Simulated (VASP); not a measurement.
# NbN: single point with PBE

The system is NbN.

```
Nb N
1.0
     0.00000    2.19450    2.19450
     2.19450    0.00000    2.19450
     2.19450    2.19450    0.00000
Nb N
1 1
Direct
  0.50000 0.50000 0.50000
  0.00000 0.00000 0.00000
```

```
Program                : VASP 6.6.1
Task                   : single point
Functional             : PBE
Potentials or basis    : VASP PAW PBE potentials, release 64 (Nb_sv, N)
Cutoff                 : 600 eV
k mesh                 : 14 × 14 × 14
Occupations            : gaussian, width 0.05 eV
Spin                   : collinear spin
Starting moments       : [0.05, 0.0] μB
Dipole correction      : no
Further INCAR settings : ALGO = Normal; EDIFF = 1e-06; NBANDS = 20
```

The pressure is 6.4 GPa. The band gap on the k mesh is zero (filled and empty bands overlap). The net moment is 0.00 μB per cell. The valence electrons inside the program's atomic spheres are Nb 10.65; N 3.75.

Levels at points of the mesh, in eV from the Fermi level:
Spin up:
| k point | band 6 | band 7 | band 8 | band 9 | band 10 | band 11 | band 12 | band 13 |
| --- | --- | --- | --- | --- | --- | --- | --- | --- |
| (0.00, 0.00, 0.00) | -3.30 | -3.30 | -3.30 | -1.97 | -1.97 | -1.97 | -0.10 | -0.10 |
| (0.50, 0.00, 0.00) | -9.12 | -7.04 | -7.04 | 1.53 | 1.53 | 2.04 | 4.58 | 6.87 |
| (0.50, 0.50, 0.00) | -5.70 | -5.03 | -3.97 | -3.97 | 1.65 | 2.86 | 2.86 | 4.12 |
Spin down:
| k point | band 5 | band 6 | band 7 | band 8 | band 9 | band 10 | band 11 | band 12 | band 13 | band 14 |
| --- | --- | --- | --- | --- | --- | --- | --- | --- | --- | --- |
| (0.00, 0.00, 0.00) | -17.60 | -3.30 | -3.30 | -3.30 | -1.97 | -1.97 | -1.97 | -0.10 | -0.10 | 3.29 |
| (0.50, 0.00, 0.00) | -15.04 | -9.12 | -7.04 | -7.04 | 1.53 | 1.53 | 2.04 | 4.58 | 6.87 | 6.87 |
| (0.50, 0.50, 0.00) | -16.90 | -5.70 | -5.03 | -3.97 | -3.97 | 1.65 | 2.86 | 2.86 | 4.12 | 9.53 |

Wall time 120 s on 1 thread of Intel Xeon 8259CL, with other jobs on the host, peak memory 0.23 GiB.

Caveat: the cell stands under pressure.
